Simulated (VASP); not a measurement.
Crystal: AlAs.

```
CELL_PARAMETERS angstrom
0.00000 2.88591 2.88591
2.88591 0.00000 2.88591
2.88591 2.88591 0.00000
ATOMIC_POSITIONS crystal
As 0.75000 0.75000 0.75000
Al 0.00000 0.00000 0.00000
```

Base run:

* Program: VASP 6.6.1
* Functional: PBE exchange alone
* Potentials or basis: VASP PAW PBE potentials, release 64 (As, Al)
* Cutoff: 500 eV
* k mesh: 8 × 8 × 8
* Occupations: fermi-dirac, width 0.05 eV
* Spin: no spin polarisation

Its results: band gap on the k mesh 1.69 eV, direct; pressure 6.0 GPa.

After a change of settings the same cell gave: band gap on the k mesh 1.88 eV, indirect (least direct gap 2.21 eV); pressure -3.4 GPa. Which change was it?
A. functional from PBE exchange alone to LDA; potentials or basis from VASP PAW PBE potentials, release 64 (As, Al) to VASP PAW LDA potentials, release 64 (As, Al)
B. functional from PBE exchange alone to r2SCAN; cutoff from 500 eV to 550 eV
C. functional from PBE exchange alone to PBEsol
D. functional from PBE exchange alone to RPBE; dispersion from none to D4

B.

Caveats: the PAW data sets were made with another functional, which shifts forces and pressure a little (some runs).

Run times: 5 timed runs behind this (inputs of 2 atoms) needed 17 to 36 s of wall time each (median 27 s), on one MPI rank of AMD EPYC 7R13 or Intel Xeon 6975P-C (Granite Rapids). Among them: PBEsol single point, 17 s; RPBE+D4 single point, 36 s. This isn't a like-for-like benchmark. The hosts were shared with other jobs, which can slow a run.
